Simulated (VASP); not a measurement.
Input of a VASP 6.6.1 run:

The input INCAR:

```
PREC = Accurate ; ENCUT = 600
EDIFF = 1E-6 ; ISMEAR = 0
SIGMA = 0.01 ; LREAL = False
LASPH = True ; NELM = 120
ALGO = Normal ; ISIF = 2
LWAVE = False ; LCHARG = False
GGA = PS ; NBANDS = 35
GGA_COMPAT = False
```

Contents of KPOINTS:

```
Automatic mesh
0
Gamma
  12 12 2
```

Contents of POSCAR:

```
SnO2
1.0
    3.1922294419      0.0000000000      0.0000000000
   -1.5961147210      2.7645517914      0.0000000000
    0.0000000000      0.0000000000     11.9395399103
Sn O
2 4
Direct
    0.0000000000      0.0000000000      0.5000000000
    0.0000000000      0.0000000000      0.0000000000
    0.6666666667      0.3333333333      0.4157637819
    0.6666666667      0.3333333333      0.0842362181
    0.3333333333      0.6666666667      0.5842362181
    0.3333333333      0.6666666667      0.9157637819
```

Potentials or basis: VASP PAW PBE potentials, release 64 (Sn_d, O).

Launch:

```bash
$ cat potpaw_PBE.64/Sn_d/POTCAR potpaw_PBE.64/O/POTCAR > POTCAR
$ mpirun -np 1 vasp_std > vasp.out
```

**Question.** Estimate the band gap on the k mesh.

**Answer.** 2.53 eV (least direct gap 3.07 eV).

**Question.** Estimate the pressure.

**Answer.** 0.4 GPa.

**Question.** Predict the largest force.

**Answer.** 0.049 eV/Å.

Forces on the atoms (eV/Å):
```
Sn   0.000  0.000  0.000
Sn   0.000  0.000  0.000
O    0.000  0.000 -0.049
O    0.000  0.000  0.049
O    0.000  0.000  0.049
O    0.000  0.000 -0.049
```

Caveat: the PAW data sets were made with another functional, which shifts forces and pressure a little; spin-orbit coupling is left out, which moves the levels of the heavy elements. A k mesh can miss the band edges.

Time and hardware: the PBEsol single point behind this (6 atoms in its input) needed 3 min (wall time) on one MPI rank of virtual AMD Turin. The host was shared, so the time is rough.
